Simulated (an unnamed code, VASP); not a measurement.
**P in VASP and in the unnamed code**

```
P
1.0
     2.58768    0.00000    0.00517
     0.00000    2.45865    0.00000
    -0.01079    0.00000    4.84469
P
2
Direct
  0.00000 0.00000 0.25002
  0.00000 0.00000 0.74998
```

Change from the starting cell: strain +0.0525 x Voigt [1, 0, 0, 0, 0, 0], atoms carried along.

Alike in both runs: task single point; functional PBE; k mesh 24 × 24 × 12; occupations gaussian, width 0.15 eV; no spin polarisation.

```csv
,VASP,unnamed code
version,VASP 6.6.1,unnamed code
potentials or method,"VASP PAW PBE potentials, release 64 (P)","scalar-relativistic, plane waves, PAW"
plane-wave cutoff (eV),520,420
valence electrons in the cell,10,10
```

```csv
,VASP,unnamed code,unnamed code less VASP
gap on the k mesh at the Fermi level (eV),none,none,-
pressure (GPa),-4.3,-4.1,+0.22
"traceless stress, the component that is largest in VASP (GPa)",-6.89,-6.95,-0.058
```

A gap of «none» marks a metal or a gap that the smearing closes.

How long it took:

- unnamed code: 16 s of wall time on 1 thread of an Intel Xeon 6975P-C (Granite Rapids), started by `dft run input.yaml --threads 1 --pin off --max-ram 2560MiB --backend cpu --events-out ev --progress --plain --runs-dir out`.

Each time is that of a single run on a shared host, so it is rough. A time includes anything else that the run computed. The unnamed code was a development build.
